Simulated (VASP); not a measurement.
# ThH (Fm-3m) in VASP: single point with PBE

Aim: the single point of ThH with PBE.

Program: VASP 6.6.1. These are calculated values, not measurements. Logs are shortened: lines on timing, memory, paths and dates and some standing lists are left out, and cuts for length are marked.

## 1. The cell of the first run

The structure is cubic, space group Fm-3m (No. 225). The conventional cell has a = 5.179 Å, b = 5.179 Å, c = 5.179 Å, α = 90.00°, β = 90.00°, γ = 90.00°. Th (site symmetry m-3m) has 6 H at 2.59 Å within 3.4 Å. H (site symmetry m-3m) has 6 Th at 2.59 Å within 3.4 Å.

## 2. Single point, PBE

The input, POSCAR:

```
ThH
1.0
    0.0000000000      2.5893013879      2.5893013879
    2.5893013879      0.0000000000      2.5893013879
    2.5893013879      2.5893013879      0.0000000000
Th H
1 1
Direct
    0.5000000000      0.5000000000      0.5000000000
    0.0000000000      0.0000000000      0.0000000000
```

The input, INCAR.step1:

```
ALGO     = Normal         # electronic algorithm
EDIFF    = 1E-6           # SCF threshold, eV
ENCUT    = 520            # plane-wave cutoff, eV
GGA      = PE             # functional
ISIF     = 2              # what is computed and relaxed
ISMEAR   = 0              # smearing method
LASPH    = T              # aspherical terms in the spheres
LCHARG   = T              # write CHGCAR
LMAXMIX  = 6              # l up to which the mixer works
LREAL    = F              # projectors in reciprocal space
LWAVE    = F              # write WAVECAR
NBANDS   = 14             # bands
NELM     = 60             # most SCF steps
PREC     = Accurate       # precision mode
SIGMA    = 0.05           # smearing width, eV
```

The input, KPOINTS.step1:

```
k-points
0
Gamma
  12 12 12
```

The input, INCAR.step2:

```
ALGO     = Normal         # electronic algorithm
EDIFF    = 1E-6           # SCF threshold, eV
ENCUT    = 520            # plane-wave cutoff, eV
GGA      = PE             # functional
ICHARG   = 11             # starting density
ISIF     = 2              # what is computed and relaxed
ISMEAR   = -5             # smearing method
LASPH    = T              # aspherical terms in the spheres
LCHARG   = F              # write CHGCAR
LMAXMIX  = 6              # l up to which the mixer works
LORBIT   = 11             # projections on sites
LREAL    = F              # projectors in reciprocal space
LWAVE    = F              # write WAVECAR
NEDOS    = 1001           # points of the DOS
NELM     = 60             # most SCF steps
PREC     = Accurate       # precision mode
SIGMA    = 0.05           # smearing width, eV
```

The input, KPOINTS.step2:

```
k-points
0
Gamma
  18 18 18
```

Potentials or basis: VASP PAW PBE potentials, release 64 (Th, H).

Started as:

```
$ cat potpaw_PBE.64/Th/POTCAR potpaw_PBE.64/H/POTCAR > POTCAR
$ cp INCAR.step1 INCAR
$ cp KPOINTS.step1 KPOINTS
$ mpirun -np 1 vasp_std > vasp.out
$ cp INCAR.step2 INCAR
$ cp KPOINTS.step2 KPOINTS
$ mpirun -np 1 vasp_std > vasp.out
```

OUTCAR:

```text
EDIFF = 1E-6
   ENCUT = 520
   GGA = PE
   ICHARG = 11
   ISIF = 2
   ISMEAR = -5
   LASPH = T
   LORBIT = 11
   LREAL = F
   NELM = 60
   PREC = Accurate

 ion  position               nearest neighbor table
   1  0.500  0.500  0.500-
   2  0.000  0.000  0.000-

  LATTYP: Found a face centered cubic cell.
 ALAT       =     5.1786027758

  Lattice vectors:

 A1 = (   0.0000000000,   2.5893013879,   2.5893013879)
 A2 = (   2.5893013879,   0.0000000000,   2.5893013879)
 A3 = (   2.5893013879,   2.5893013879,   0.0000000000)

Analysis of symmetry for initial positions (statically):
=====================================================================
 Subroutine PRICEL returns:
 Original cell was already a primitive cell.

 Routine SETGRP: Setting up the symmetry group for a
 face centered cubic supercell.

 Subroutine GETGRP returns: Found 48 space group operations
 (whereof 48 operations were pure point group operations)
 out of a pool of 48 trial point group operations.

The static configuration has the point symmetry O_h .

Analysis of symmetry for dynamics (positions and initial velocities):
=====================================================================
 Subroutine PRICEL returns:
 Original cell was already a primitive cell.

 Routine SETGRP: Setting up the symmetry group for a
 face centered cubic supercell.

 Subroutine GETGRP returns: Found 48 space group operations
 (whereof 48 operations were pure point group operations)
 out of a pool of 48 trial point group operations.

The dynamic configuration has the point symmetry O_h .

 Subroutine INISYM returns: Found 48 space group operations
 (whereof 48 operations are pure point group operations),
 and found     1 'primitive' translations

----------------------------------------------------------------------------------------

                                     Primitive cell

  volume of cell :      34.7198

  direct lattice vectors                    reciprocal lattice vectors
     0.000000000  2.589301388  2.589301388    -0.193102279  0.193102279  0.193102279
     2.589301388  0.000000000  2.589301388     0.193102279 -0.193102279  0.193102279
     2.589301388  2.589301388  0.000000000     0.193102279  0.193102279 -0.193102279

  length of vectors
     3.661825140  3.661825140  3.661825140     0.334462959  0.334462959  0.334462959

  position of ions in fractional coordinates (direct lattice)
     0.500000000  0.500000000  0.500000000
     0.000000000  0.000000000  0.000000000

  ion indices of the primitive-cell ions
   primitive index   ion index
                 1           1
                 2           2

----------------------------------------------------------------------------------------

 KPOINTS: k-points

Automatic generation of k-mesh.
 Grid dimensions read from file:
 generate k-points for:   18   18   18

 Generating k-lattice:

  Cartesian coordinates                     Fractional coordinates (reciprocal lattice)
    -0.010727904  0.010727904  0.010727904     0.055555556  0.000000000  0.000000000
     0.010727904 -0.010727904  0.010727904     0.000000000  0.055555556  0.000000000
     0.010727904  0.010727904 -0.010727904     0.000000000  0.000000000  0.055555556

  Length of vectors
     0.018581275  0.018581275  0.018581275

  Shift w.r.t. Gamma in fractional coordinates (k-lattice)
     0.000000000  0.000000000  0.000000000

 TETIRR: Found    806 inequivalent tetrahedra from    34992

 Subroutine IBZKPT returns following result:
 ===========================================

 Found    195 irreducible k-points:

 Following reciprocal coordinates:
            Coordinates               Weight
  0.000000  0.000000  0.000000      1.000000
  0.055556  0.000000  0.000000      8.000000
  0.111111  0.000000  0.000000      8.000000
  0.166667  0.000000  0.000000      8.000000
  0.222222  0.000000  0.000000      8.000000
  0.277778  0.000000  0.000000      8.000000
[... 16 lines left out ...]
 -0.277778  0.055556  0.000000     24.000000
 -0.222222  0.055556  0.000000     24.000000
 [... further k-points ...]
   k-points           NKPTS =    195   k-points in BZ     NKDIM =    195   number of bands    NBANDS=     10
   number of dos      NEDOS =   1001   number of ions     NIONS =      2
   total plane-waves  NPLWV =  21952
   dimension x,y,z NGX =    28 NGY =   28 NGZ =   28
   dimension x,y,z NGXF=    56 NGYF=   56 NGZF=   56
   ions per type =               1   1
   NGX,Y,Z   is equivalent  to a cutoff of  12.71, 12.71, 12.71 a.u.
   NGXF,Y,Z  is equivalent  to a cutoff of  25.42, 25.42, 25.42 a.u.
 SYSTEM =  unknown system
   PREC   = accura    normal or accurate (medium, high low for compatibility)
   ISTART =      0    job   : 0-new  1-cont  2-samecut
   ICHARG =     11    charge: 1-file 2-atom 10-const
   ISPIN  =      1    spin polarized calculation?
   LNONCOLLINEAR =      F non collinear calculations
   LSORBIT =      F    spin-orbit coupling
   LASPH  =      T    aspherical Exc in radial PAW
   ENCUT  =  520.0 eV  38.22 Ry    6.18 a.u.   6.81  6.81  6.81*2*pi/ulx,y,z
   NELM   =     60;   NELMIN=  2; NELMDL=  0     # of ELM steps
   EDIFF  = 0.1E-05   stopping-criterion for ELM
   LREAL  =      F    real-space projection
   EDIFFG = 0.1E-04   stopping-criterion for IOM
   NSW    =      0    number of steps for IOM
   IBRION =     -1    ionic relax: 0-MD 1-quasi-New 2-CG
   NFREE  =      0    steps in history (QN), initial steepest desc. (CG)
   ISIF   =      2    stress and relaxation
   ISYM   =      2    0-nonsym 1-usesym 2-fastsym
   POTIM  = 0.5000    time-step for ionic-motion
   TEBEG  =    0.0;   TEEND  =   0.0 temperature during run
   PSTRESS=    0.0 pullay stress
   NELECT =      13.0000    total number of electrons
   NUPDOWN=      -1.0000    fix difference up-down
   EMIN   =  10.00;   EMAX   =-10.00  energy-range for DOS
   EFERMI =   0.00;   METHOD = LEGACY
   ISMEAR =    -5;   SIGMA  =   0.05  broadening in eV -4-tet -1-fermi 0-gaus
   EFERMI_NEDOS =   21; number of points for ismear=-14 and -15
   IALGO  =     38    algorithm
   IMIX   =      4    mixing-type and parameters
     AMIX     =   0.40;   BMIX     =  1.00
     AMIX_MAG =   1.60;   BMIX_MAG =  1.00
  volume/ion in A,a.u.               =      17.36       117.15
  Fermi-wavevector in a.u.,A,eV,Ry     =   1.179949  2.229781 18.943124  1.392280
  Thomas-Fermi vector in A             =   2.316251
   LORBIT       =     11    0 simple, 1 ext, 2 COOP (PROOUT), +10 PAW based schemes
   GGA     = PE    functional components
   LHFCALC =     F    Hartree Fock is set to
   AEXX    =    0.0000 exact exchange contribution
   IVDW    =     0    specifies the selected vdW correction
   LEPSILON=     F    determine dielectric tensor
   LRPA    =     F    only Hartree local field effects (RPA)
 non-spin polarized calculation
 Fermi weights with tetrahedron method with Bloechl corrections
  energy-cutoff  :      520.00
  volume of cell :       34.72
 maximum number of plane-waves:       954

 number of electron      12.9999999 magnetization

 Free energy of the ion-electron system (eV)
  ---------------------------------------------------
  ext. energy  EPLUGINS =         0.00000000
  ---------------------------------------------------
  free energy    TOTEN  =       -11.35362212 eV

  energy without entropy =      -11.35362212  energy(sigma->0) =      -11.35362212

 E-fermi :   7.8191     XC(G=0): -10.9383

 val. band max:        7.8211982839   @ k =  -0.2222   0.0556   0.0000
 cond. band min:       7.8229569754   @ k =   0.5000   0.2222   0.0000
 fundamental gap:      0.0017586915
 Fermi energy:         7.8190971747

 k-point     1 :       0.0000    0.0000    0.0000
  band No.  band energies     occupation
      1     -32.0159      2.00000
      2      -9.0228      2.00000
      3      -9.0228      2.00000
      4      -9.0228      2.00000
      5       0.2360      2.00000
      6       8.2841      0.00000
      7       8.6368      0.00000
      8       8.6368      0.00000
      9       8.6372      0.00000
     10       9.1584      0.00000

 k-point     2 :       0.0556    0.0000    0.0000
  band No.  band energies     occupation
      1     -32.0108      2.00000
      2      -9.1032      2.00000
      3      -9.0306      2.00000
      4      -9.0306      2.00000
      5       0.3526      2.00000
      6       7.9759      0.27021
      7       8.6481      0.00000
      8       8.6482      0.00000
      9       8.8745      0.00000
     10       9.1478      0.00000

 k-point     3 :       0.1111    0.0000    0.0000
  band No.  band energies     occupation
      1     -31.9959      2.00000
      2      -9.3253      2.00000
      3      -9.0529      2.00000
      4      -9.0529      2.00000
      5       0.6790      2.00000
      6       7.5694      2.03358
      7       8.6622      0.00000
      8       8.6622      0.00000
      9       8.6771      0.00000
     10       9.1353      0.00000
[... 248 lines left out ...]
 k-point    23 :      -0.2778    0.0556    0.0000
  band No.  band energies     occupation
      1     -31.9016      2.00000
      2     -10.4600      2.00000
      3      -9.2622      2.00000
      4      -9.1623      2.00000
      5       2.4926      2.00000
      6       6.0332      2.00000
      7       7.8998      0.58957
      8       8.3240      0.00000
      9       8.8026      0.00000
     10       9.2198      0.00000

 k-point    24 :      -0.2222    0.0556    0.0000
  band No.  band energies     occupation
      1     -31.9313      2.00000
      2     -10.1282      2.00000
      3      -9.2175      2.00000
      4      -9.1175      2.00000
      5       1.9536      2.00000
      6       6.5477      2.00000
      7       7.8212      1.09373
      8       8.4721      0.00000
      9       8.8866      0.00000
     10       9.0956      0.00000

 [... further k-points ...]

------------------------ aborting loop because EDIFF is reached ----------------------------------------

  FORCE on cell =-STRESS in cart. coord.  units (eV):
  Direction    XX          YY          ZZ          XY          YZ          ZX
  --------------------------------------------------------------------------------------
  -------------------------------------------------------------------------------------
  Total       -0.0468073     -0.0468073     -0.0468073      0.0000000      0.0000000      0.0000000
  in kB       -2.1599622     -2.1599622     -2.1599622      0.0000000      0.0000000      0.0000000
  external PRESSURE =      -2.1599622 kB  Pullay stress =       0.0000000 kB

 VOLUME and BASIS-vectors are now :
 -----------------------------------------------------------------------------
  energy-cutoff  :      520.00
  volume of cell :       34.72
      direct lattice vectors                 reciprocal lattice vectors
     0.000000000  2.589301388  2.589301388    -0.193102279  0.193102279  0.193102279
     2.589301388  0.000000000  2.589301388     0.193102279 -0.193102279  0.193102279
     2.589301388  2.589301388  0.000000000     0.193102279  0.193102279 -0.193102279

 POSITION                                       TOTAL-FORCE (eV/Angst)
 -----------------------------------------------------------------------------------
      2.58930      2.58930      2.58930        -0.000000     -0.000000     -0.000000
      0.00000      0.00000      0.00000         0.000000      0.000000      0.000000
 -----------------------------------------------------------------------------------
    total drift:                                0.000000      0.000000      0.000000

  FREE ENERGIE OF THE ION-ELECTRON SYSTEM (eV)
  ---------------------------------------------------
  free  energy   TOTEN  =       -11.3536221194 eV

  energy  without entropy=      -11.3536221194  energy(sigma->0) =      -11.35362212

 total charge

# of ion       s       p       d       f       tot
--------------------------------------------------
    1        2.172   5.734   1.154   0.373   9.433
    2        0.507   0.010   0.000   0.000   0.517
--------------------------------------------------
tot          2.679   5.744   1.154   0.373   9.950
```

Run time: 43 s. Hardware: 1 thread of Intel Xeon 6975P-C (Granite Rapids), shared host; peak memory 0.24 GiB.

What came out:

```yaml
Valence_electrons_inside_the_program's_atomic_spheres: Th 9.43; H 0.52
```

Caveat: spin-orbit coupling is left out, which moves the levels of the heavy elements; an odd number of electrons without spin polarisation forces a metal; a magnetic or distorted state may lie lower.
